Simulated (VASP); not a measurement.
# Be3ZnSe4 in VASP: a series of runs

Runs on Be3ZnSe4. Level: PBE. Tasks: single point, relaxation of cell and atoms.

Everything below comes from runs of VASP 6.6.1. Logs are shortened: lines on timing, memory, paths and dates and some standing lists are left out, and cuts for length are marked.

## Step 1: The cell of the first run

Symmetry: I-42m, No. 121, tetragonal system. Conventional cell: a = 5.321 Å, b = 5.321 Å, c = 10.600 Å, α = 90.00°, β = 90.00°, γ = 90.00°. Be (site symmetry -42m) has 4 Se at 2.24 Å within 3.0 Å. Within 3.0 Å of Be (site symmetry -4) lie 4 Se at 2.27 Å. Within 3.2 Å of Zn (site symmetry -42m) lie 4 Se at 2.44 Å. Se (site symmetry m) has 3 Be at 2.24 to 2.27 Å and 1 Zn at 2.44 Å within 3.0 Å.

## Step 2: Single point, PBE

Contents of INCAR:

```
PREC = Accurate
ENCUT = 520
EDIFF = 1E-7
ISMEAR = 0
SIGMA = 0.02
LREAL = F
LASPH = T
NELM = 100
ALGO = Normal
ISIF = 2
LWAVE = F
LCHARG = F
GGA = PE
NBANDS = 31
```

Contents of KPOINTS:

```
Automatic mesh
0
Gamma
  6 6 6
```

Contents of POSCAR:

```
Be3ZnSe4
1.0
   -2.6605535273      2.6605535273      5.2997565988
    2.6605535273     -2.6605535273      5.2997565988
    2.6605535273      2.6605535273     -5.2997565988
Be Zn Se
3 1 4
Direct
    0.5000000000      0.5000000000      0.0000000000
    0.7500000000      0.2500000000      0.5000000000
    0.2500000000      0.7500000000      0.5000000000
    0.0000000000      0.0000000000      0.0000000000
    0.1349975428      0.1349975428      0.5331076857
    0.6018898571      0.6018898571      0.4668923143
    0.3981101429      0.8650024572      0.0000000000
    0.8650024572      0.3981101429      0.0000000000
```

Potentials or basis: VASP PAW PBE potentials, release 64 (Be, Zn, Se).

The run is started by

```bash
> cat potpaw_PBE.64/Be/POTCAR potpaw_PBE.64/Zn/POTCAR potpaw_PBE.64/Se/POTCAR > POTCAR
> mpirun -np 1 vasp_std > vasp.out
```

OUTCAR:

```text
PREC = Accurate
   ENCUT = 520
   EDIFF = 1E-7
   ISMEAR = 0
   LREAL = F
   LASPH = T
   NELM = 100
   ISIF = 2
   GGA = PE

 ion  position               nearest neighbor table
   1  0.500  0.500  0.000-   5 2.24   6 2.24   7 2.24   8 2.24
   2  0.750  0.250  0.500-   5 2.27   6 2.27   8 2.27   7 2.27
   3  0.250  0.750  0.500-   5 2.27   6 2.27   7 2.27   8 2.27
   4  0.000  0.000  0.000-   5 2.44   7 2.44   8 2.44   6 2.44
   5  0.135  0.135  0.533-   1 2.24   2 2.27   3 2.27   4 2.44
   6  0.602  0.602  0.467-   1 2.24   2 2.27   3 2.27   4 2.44
   7  0.398  0.865  0.000-   1 2.24   2 2.27   3 2.27   4 2.44
   8  0.865  0.398  0.000-   1 2.24   3 2.27   2 2.27   4 2.44

  LATTYP: Found a body centered tetragonal cell.
 ALAT       =     5.3211070546
 C/A-ratio  =     1.9919751828

  Lattice vectors:

 A1 = (  -2.6605535273,   2.6605535273,   5.2997565988)
 A2 = (   2.6605535273,  -2.6605535273,   5.2997565988)
 A3 = (   2.6605535273,   2.6605535273,  -5.2997565988)

Analysis of symmetry for initial positions (statically):
=====================================================================
 Subroutine PRICEL returns:
 Original cell was already a primitive cell.

 Routine SETGRP: Setting up the symmetry group for a
 body centered tetragonal supercell.

 Subroutine GETGRP returns: Found  8 space group operations
 (whereof  8 operations were pure point group operations)
 out of a pool of 16 trial point group operations.

The static configuration has the point symmetry D_2d.

Analysis of symmetry for dynamics (positions and initial velocities):
=====================================================================
 Subroutine PRICEL returns:
 Original cell was already a primitive cell.

 Routine SETGRP: Setting up the symmetry group for a
 body centered tetragonal supercell.

 Subroutine GETGRP returns: Found  8 space group operations
 (whereof  8 operations were pure point group operations)
 out of a pool of 16 trial point group operations.

The dynamic configuration has the point symmetry D_2d.

 Subroutine INISYM returns: Found  8 space group operations
 (whereof  8 operations are pure point group operations),
 and found     1 'primitive' translations

----------------------------------------------------------------------------------------

                                     Primitive cell

  volume of cell :     150.0583

  direct lattice vectors                    reciprocal lattice vectors
    -2.660553527  2.660553527  5.299756599     0.000000000  0.187930818  0.094343955
     2.660553527 -2.660553527  5.299756599     0.187930818  0.000000000  0.094343955
     2.660553527  2.660553527 -5.299756599     0.187930818  0.187930818  0.000000000

  length of vectors
     6.499577690  6.499577690  6.499577690     0.210282605  0.210282605  0.265774311

  position of ions in fractional coordinates (direct lattice)
     0.500000000  0.500000000  0.000000000
     0.750000000  0.250000000  0.500000000
     0.250000000  0.750000000  0.500000000
     0.000000000  0.000000000  0.000000000
     0.134997543  0.134997543  0.533107686
     0.601889857  0.601889857  0.466892314
     0.398110143  0.865002457  0.000000000
     0.865002457  0.398110143  0.000000000

  ion indices of the primitive-cell ions
   primitive index   ion index
                 1           1
                 2           2
                 3           3
                 4           4
                 5           5
                 6           6
                 7           7
                 8           8

----------------------------------------------------------------------------------------

 KPOINTS: Automatic mesh

Automatic generation of k-mesh.
 Grid dimensions read from file:
 generate k-points for:    6    6    6

 Generating k-lattice:

  Cartesian coordinates                     Fractional coordinates (reciprocal lattice)
     0.000000000  0.031321803  0.015723993     0.166666667  0.000000000 -0.000000000
     0.031321803  0.000000000  0.015723993     0.000000000  0.166666667 -0.000000000
[... 47 lines left out ...]
 non-spin polarized calculation
 Gauss-broadening in eV      SIGMA  =   0.02
  energy-cutoff  :      520.00
  volume of cell :      150.06
 maximum number of plane-waves:      4056
   NGX = 25   NGY = 25   NGZ = 25

 number of electron      42.0000018 magnetization

 Free energy of the ion-electron system (eV)
  ---------------------------------------------------
  ext. energy  EPLUGINS =         0.00000000
  ---------------------------------------------------
  free energy    TOTEN  =       -32.47046262 eV

  energy without entropy =      -32.47046262  energy(sigma->0) =      -32.47046262

 E-fermi :   2.7820     XC(G=0):  -9.3469

 val. band max:        2.6950970276   @ k =   0.0000   0.0000   0.0000
 cond. band min:       5.4218051389   @ k =   0.0000   0.0000   0.0000
 fundamental gap:      2.7267081113
 Fermi energy:         2.7819770500

 k-point     1 :       0.0000    0.0000    0.0000
  band No.  band energies     occupation
      1     -10.8468      2.00000
      2      -9.3158      2.00000
      3      -9.2829      2.00000
      4      -9.2829      2.00000
      5      -3.5199      2.00000
      6      -3.5129      2.00000
[... 23 lines left out ...]
     30       9.8265      0.00000
     31       9.8312      0.00000

 k-point     2 :       0.1667    0.0000   -0.0000
  band No.  band energies     occupation
      1     -10.7470      2.00000
      2      -9.3887      2.00000
      3      -9.3314      2.00000
      4      -9.3138      2.00000
      5      -3.5408      2.00000
      6      -3.4970      2.00000
[... 23 lines left out ...]
     30       9.3784      0.00000
     31       9.4965      0.00000

 k-point     3 :       0.3333    0.0000   -0.0000
  band No.  band energies     occupation
      1     -10.4676      2.00000
      2      -9.6545      2.00000
      3      -9.4043      2.00000
      4      -9.3657      2.00000
      5      -3.5769      2.00000
      6      -3.5357      2.00000
[... 703 lines left out ...]
     30       9.0972      0.00000
     31       9.7713      0.00000

 k-point    24 :      -0.1667   -0.3333    0.1667
  band No.  band energies     occupation
      1     -10.5954      2.00000
      2      -9.5771      2.00000
      3      -9.3986      2.00000
      4      -9.3058      2.00000
      5      -3.5919      2.00000
      6      -3.5331      2.00000
[... 23 lines left out ...]
     30       8.6690      0.00000
     31       9.2576      0.00000

 [... further k-points ...]

------------------------ aborting loop because EDIFF is reached ----------------------------------------

  FORCE on cell =-STRESS in cart. coord.  units (eV):
  Direction    XX          YY          ZZ          XY          YZ          ZX
  --------------------------------------------------------------------------------------
  -------------------------------------------------------------------------------------
  Total        0.2024177      0.2024177      0.1736457      0.0000000      0.0000000      0.0000000
  in kB        2.1612209      2.1612209      1.8540213      0.0000000      0.0000000      0.0000000
  external PRESSURE =       2.0588210 kB  Pullay stress =       0.0000000 kB

 VOLUME and BASIS-vectors are now :
 -----------------------------------------------------------------------------
  energy-cutoff  :      520.00
  volume of cell :      150.06
      direct lattice vectors                 reciprocal lattice vectors
    -2.660553527  2.660553527  5.299756599     0.000000000  0.187930818  0.094343955
     2.660553527 -2.660553527  5.299756599     0.187930818  0.000000000  0.094343955
     2.660553527  2.660553527 -5.299756599     0.187930818  0.187930818  0.000000000

 POSITION                                       TOTAL-FORCE (eV/Angst)
 -----------------------------------------------------------------------------------
      0.00000      0.00000      5.29976        -0.000000      0.000000     -0.000000
     -0.00000      2.66055      2.64988        -0.000000      0.000000     -0.000000
      2.66055     -0.00000      2.64988        -0.000000      0.000000     -0.000000
      0.00000      0.00000      0.00000        -0.000000      0.000000     -0.000000
      1.41836      1.41836     -1.39443         0.005345      0.005345     -0.009161
      1.24219      1.24219      3.90532        -0.005345     -0.005345     -0.009161
      1.24219     -1.24219      6.69419        -0.005345      0.005345      0.009161
     -1.24219      1.24219      6.69419         0.005345     -0.005345      0.009161
 -----------------------------------------------------------------------------------
    total drift:                                0.000007      0.000007      0.000009

  FREE ENERGIE OF THE ION-ELECTRON SYSTEM (eV)
  ---------------------------------------------------
  free  energy   TOTEN  =       -32.4704626172 eV

  energy  without entropy=      -32.4704626172  energy(sigma->0) =      -32.47046262
```

Run time: 95 s. Hardware: 1 thread of AMD EPYC 9R45 (Zen 5), shared host; peak memory 0.36 GiB.

What came out:

- Free energy: -32.4705 eV
- Pressure: 0.2 GPa
- Largest force: 0.012 eV/Å
- Band gap on the k mesh: 2.73 eV

Forces on the atoms (eV/Å):
```
Be   0.000  0.000  0.000
Be   0.000  0.000  0.000
Be   0.000  0.000  0.000
Zn   0.000  0.000  0.000
Se   0.005  0.005 -0.009
Se  -0.005 -0.005 -0.009
Se  -0.005  0.005  0.009
Se   0.005 -0.005  0.009
```

## Step 3: Single point, PBE

Contents of INCAR:

```
PREC     = Accurate       # precision mode
ENCUT    = 520            # plane-wave cutoff, eV
EDIFF    = 1E-6           # SCF threshold, eV
ISMEAR   = 0              # smearing method
SIGMA    = 0.1            # smearing width, eV
LREAL    = F              # projectors in reciprocal space
LASPH    = T              # aspherical terms in the spheres
NELM     = 100            # most SCF steps
ALGO     = Normal         # electronic algorithm
ISIF     = 2              # what is computed and relaxed
LWAVE    = F              # write WAVECAR
LCHARG   = T              # write CHGCAR
GGA      = PE             # functional
LELF     = T              # ELF
LVHAR    = T            
NBANDS   = 31             # bands
```

Contents of KPOINTS:

```
regular mesh
0
Gamma
  4 4 4
```

Contents of POSCAR:

```
Be3ZnSe4
1.0
    5.3228593065      0.0016522577      0.0018152681
    0.0016217805      5.3204156204     -0.0013305931
   -2.6603604733     -2.6624808500      5.3002885094
Be Zn Se
3 1 4
Direct
    0.5001230204      0.5004246022      1.0001268694
    0.2497618100      0.7492143497      0.4998070630
    0.7500347093      0.2494349516      0.4999171569
   -0.0000187387      0.0003326884     -0.0002309917
    0.1355713914      0.1354719992      0.7370139526
    0.6020838678      0.6017733850      0.7368635546
    0.8644045260      0.3983634968      0.2631788688
    0.3980394138      0.8649845270      0.2633235263
```

Potentials or basis: VASP PAW PBE potentials, release 64 (Be, Zn, Se).

The run is started by

```bash
> cat potpaw_PBE.64/Be/POTCAR potpaw_PBE.64/Zn/POTCAR potpaw_PBE.64/Se/POTCAR > POTCAR
> mpirun -np 1 vasp_std > vasp.out
```

Run time: 78 s. Hardware: 1 thread of AMD EPYC 9R45 (Zen 5), shared host; peak memory 0.32 GiB.

The run converged. Its results:

| Item | Value |
| --- | --- |
| Free energy | -32.4689 eV |
| Pressure | 0.2 GPa |
| Largest force | 0.022 eV/Å |
| Band gap on the k mesh | 2.72 eV |

Forces in eV/Å, atoms in the order of the input:
```
Be   0.000  0.001 -0.004
Be   0.003  0.014  0.009
Be  -0.001  0.008  0.005
Zn   0.001 -0.005  0.005
Se  -0.008 -0.013 -0.016
Se  -0.006  0.001 -0.003
Se   0.015 -0.011  0.007
Se  -0.004  0.004 -0.002
```

Levels at points of the mesh, in eV from the valence-band top:
| k point | band 19 | band 20 | band 21 | band 22 | band 23 | band 24 |
| --- | --- | --- | --- | --- | --- | --- |
| (0.00, 0.00, 0.00) | -0.11 | -0.01 | 0.00 | 2.72 | 3.08 | 3.87 |
| (0.50, 0.00, 0.00) | -1.49 | -1.07 | -1.01 | 4.52 | 4.81 | 4.88 |
| (0.00, 0.50, 0.00) | -1.49 | -1.07 | -1.02 | 4.52 | 4.81 | 4.88 |
| (0.50, 0.50, 0.00) | -0.99 | -0.68 | -0.68 | 3.30 | 3.84 | 4.62 |
| (0.00, 0.00, 0.50) | -1.85 | -1.11 | -1.11 | 2.79 | 2.80 | 3.31 |
| (0.50, 0.00, 0.50) | -1.49 | -1.07 | -1.02 | 4.52 | 4.81 | 4.88 |
| (0.00, 0.50, 0.50) | -1.49 | -1.07 | -1.01 | 4.52 | 4.81 | 4.88 |
| (0.50, 0.50, 0.50) | -0.99 | -0.68 | -0.67 | 3.29 | 3.83 | 4.63 |

## Step 4: Relaxation of cell and atoms, PBE

Contents of INCAR:

```
PREC     = Accurate       # precision mode
ENCUT    = 600            # plane-wave cutoff, eV
EDIFF    = 1E-7           # SCF threshold, eV
ISMEAR   = 0              # smearing method
SIGMA    = 0.02           # smearing width, eV
LREAL    = F              # projectors in reciprocal space
LASPH    = T              # aspherical terms in the spheres
NELM     = 100            # most SCF steps
ALGO     = Normal         # electronic algorithm
ISIF     = 3              # what is computed and relaxed
LWAVE    = F              # write WAVECAR
LCHARG   = F              # write CHGCAR
GGA      = PE             # functional
IBRION   = 2              # ionic algorithm
NSW      = 100            # ionic steps
EDIFFG   = -0.01          # ionic threshold
```

Contents of KPOINTS:

```
regular mesh
0
Gamma
  6 6 6
```

Contents of POSCAR:

```
Be3ZnSe4
1.0
   -2.6612686324      2.6612686324      5.2918828334
    2.6612686324     -2.6612686324      5.2918828334
    2.6612686324      2.6612686324     -5.2918828334
Be Zn Se
3 1 4
Direct
    0.5000000000      0.5000000000      0.0000000000
    0.7500000000      0.2500000000      0.5000000000
    0.2500000000      0.7500000000      0.5000000000
    0.0000000000      0.0000000000      0.0000000000
    0.1348297605      0.1348297605      0.5328514357
    0.6019783248      0.6019783248      0.4671485643
    0.3980216752      0.8651702395      0.0000000000
    0.8651702395      0.3980216752      0.0000000000
```

The run is started by

```bash
> cat potpaw_PBE.64/Be/POTCAR potpaw_PBE.64/Zn/POTCAR potpaw_PBE.64/Se/POTCAR > POTCAR
> mpirun -np 1 vasp_std > vasp.out
```

It took 3.3 min on 1 thread of AMD EPYC 9R45 (Zen 5), shared host; peak memory 0.46 GiB.

The run converged. Its results:

```
Free energy                           : -32.4705 eV
Relaxed volume                        : 18.82 Å³/atom
Relaxed cell                          : a = 6.504 Å, b = 6.504 Å, c = 6.504 Å, α = 131.63°, β = 131.63°, γ = 70.82°
Space group after relaxing (to 0.1 Å) : I-42m (No. 121)
Energy gained by relaxing             : 0.1 meV/atom
Ionic steps                           : 2
Pressure after relaxing               : -0.1 GPa
Largest force after relaxing          : 0.006 eV/Å
Band gap on the k mesh                : 2.73 eV
```

Forces on the atoms (eV/Å):
```
Be   0.000  0.000  0.000
Be   0.000  0.000  0.000
Be   0.000  0.000  0.000
Zn   0.000  0.000  0.000
Se   0.004  0.004  0.000
Se  -0.004 -0.004  0.000
Se  -0.004  0.004  0.000
Se   0.004 -0.004  0.000
```

The path:
| step | energy change (eV) | largest force (eV/Å) | pressure (GPa) | volume (Å³) |
| --- | --- | --- | --- | --- |
| 1 | 0.0000 | 0.0199 | 0.26 | 149.92 |
| 2 | -0.0005 | 0.0061 | -0.05 | 150.59 |

Final structure:
```xyz
8
Lattice="-2.6648 2.6648 5.3014 2.6648 -2.6648 5.3014 2.6648 2.6648 -5.3014" Properties=species:S:1:pos:R:3 pbc="T T T"
Be    2.6648    2.6648    0.0000
Be    0.0000    2.6648    2.6507
Be    2.6648    0.0000    2.6507
Zn    0.0000    5.3296    0.0000
Se    1.4206    1.4206   -1.3955
Se    1.2442    1.2442    3.9059
Se    1.2442   -1.2442    6.6969
Se   -1.2442    1.2442    6.6969
```

Levels at points of the mesh, in eV from the valence-band top:
| k point | band 19 | band 20 | band 21 | band 22 | band 23 | band 24 |
| --- | --- | --- | --- | --- | --- | --- |
| (0.00, 0.00, 0.00) | -0.10 | 0.00 | 0.00 | 2.73 | 3.08 | 3.86 |
| (0.50, 0.00, 0.00) | -1.48 | -1.06 | -1.00 | 4.53 | 4.82 | 4.88 |
| (0.50, 0.50, 0.00) | -0.97 | -0.68 | -0.67 | 3.29 | 3.83 | 4.62 |
| (0.50, 0.50, 0.50) | -1.84 | -1.10 | -1.10 | 2.81 | 2.81 | 3.32 |

## Step 5: Single point, PBE

Contents of INCAR:

```
SYSTEM = Be3ZnSe4
ALGO = Normal
EDIFF = 1E-6
ENCUT = 600
GGA = PE
GGA_COMPAT = .False.
ISIF = 2
ISMEAR = 0
LASPH = .True.
LCHARG = .False.
LREAL = .False.
LWAVE = .False.
NBANDS = 31
NELM = 120
PREC = Accurate
SIGMA = 0.1
```

Contents of KPOINTS:

```
k-points
0
Gamma
  4 4 4
  0 0 0
```

POSCAR is that of step 4.

The run is started by

```bash
> cat potpaw_PBE.64/Be/POTCAR potpaw_PBE.64/Zn/POTCAR potpaw_PBE.64/Se/POTCAR > POTCAR
> mpirun -np 1 vasp_std > vasp.out
```

Wall time 2 min (1 thread of Intel Xeon (Emerald Rapids), shared host); peak memory 0.42 GiB.

It converged, with:

* Free energy: -32.4685 eV
* Pressure: 0.3 GPa
* Largest force: 0.020 eV/Å
* Band gap on the k mesh: 2.72 eV

Forces in eV/Å, atoms in the order of the input:
```
Be   0.000  0.000  0.000
Be   0.000  0.000  0.000
Be   0.000  0.000  0.000
Zn   0.000  0.000  0.000
Se   0.014  0.014 -0.004
Se  -0.014 -0.014 -0.004
Se  -0.014  0.014  0.004
Se   0.014 -0.014  0.004
```

Levels at points of the mesh, in eV from the valence-band top:
```
           k point  band 19  band 20  band 21  band 22  band 23  band 24
(0.00, 0.00, 0.00)    -0.10     0.00     0.00     2.72     3.10     3.87
(0.50, 0.00, 0.00)    -1.49    -1.06    -1.01     4.54     4.82     4.89
(0.50, 0.50, 0.00)    -0.98    -0.69    -0.68     3.31     3.84     4.62
(0.50, 0.50, 0.50)    -1.86    -1.12    -1.12     2.80     2.80     3.33
```

## Step 6: The runs side by side

```tsv
task	cell	k mesh	cutoff (eV)	smearing	gap on the mesh (eV)	pressure (GPa)	largest force (eV/Å)
single point	a = 6.500 Å, angles 131.7, 131.7, 70.7°, 8 atoms, atomic positions A	6 × 6 × 6	520	gaussian 0.02 eV	2.73	0.2	0.01
single point	a = 5.323, b = 5.320, c = 6.501 Å, angles 114.2, 114.1, 90.0°, 8 atoms, atomic positions B	4 × 4 × 4	520	gaussian 0.1 eV	2.72	0.2	0.02
relaxation of cell and atoms	relaxed from a = 6.494 Å, angles 131.6, 131.6, 70.8°, 8 atoms, atomic positions C	6 × 6 × 6	600	gaussian 0.02 eV	2.73	-0.1	0.01
single point	a = 6.494 Å, angles 131.6, 131.6, 70.8°, 8 atoms, atomic positions C	4 × 4 × 4	600	gaussian 0.1 eV	2.72	0.3	0.02
```

Alike in all rows: level PBE; potentials or basis VASP PAW PBE potentials, release 64 (Be, Zn, Se); no spin polarisation.

Absolute energies hang on the potentials; compare differences alone.
